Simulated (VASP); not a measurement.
Sr2TeS:

```xyz
4
Lattice="2.2465 1.2970 7.4009 -2.2465 1.2970 7.4009 0.0000 -2.5941 7.4009" Properties=species:S:1:pos:R:3 pbc="T T T"
S     2.2465    1.2970    7.4009
Te    0.0000    0.0000   11.1014
Sr    0.0000    0.0000    5.7235
Sr    0.0000    0.0000   16.4793
```

Base run:

| Item | Value |
| --- | --- |
| Program | VASP 6.6.1 |
| Functional | PBE |
| Potentials or basis | VASP PAW PBE potentials, release 64 (S, Te, Sr_sv) |
| Cutoff | 500 eV |
| k mesh | 4 × 4 × 4 |
| Occupations | gaussian, width 0.001 eV |
| Spin | no spin polarisation |

Its results: band gap on the k mesh 1.67 eV (least direct gap 2.30 eV); pressure 0.4 GPa; largest force 0.010 eV/Å.

Question: The run is repeated on the same cell with these changes: occupations from gaussian, width 0.001 eV to gaussian, width 0.01 eV; dispersion from none to D3(BJ). What comes out?

Answer: Band gap on the k mesh 1.67 eV (least direct gap 2.30 eV); pressure -1.2 GPa; largest force 0.013 eV/Å.

Caveats: spin-orbit coupling is left out, which moves the levels of the heavy elements.

A k mesh can miss the band edges.

Wall times with 4 atoms in the input: PBE single point, 1.8 min; PBE+D3(BJ) single point, 2.2 min. They ran on one MPI rank of Intel Xeon 8481C. Launch command: `mpirun -np 1 vasp_std > vasp.out`. Each time covers all that its run computed. The hosts were shared, so the times are rough.
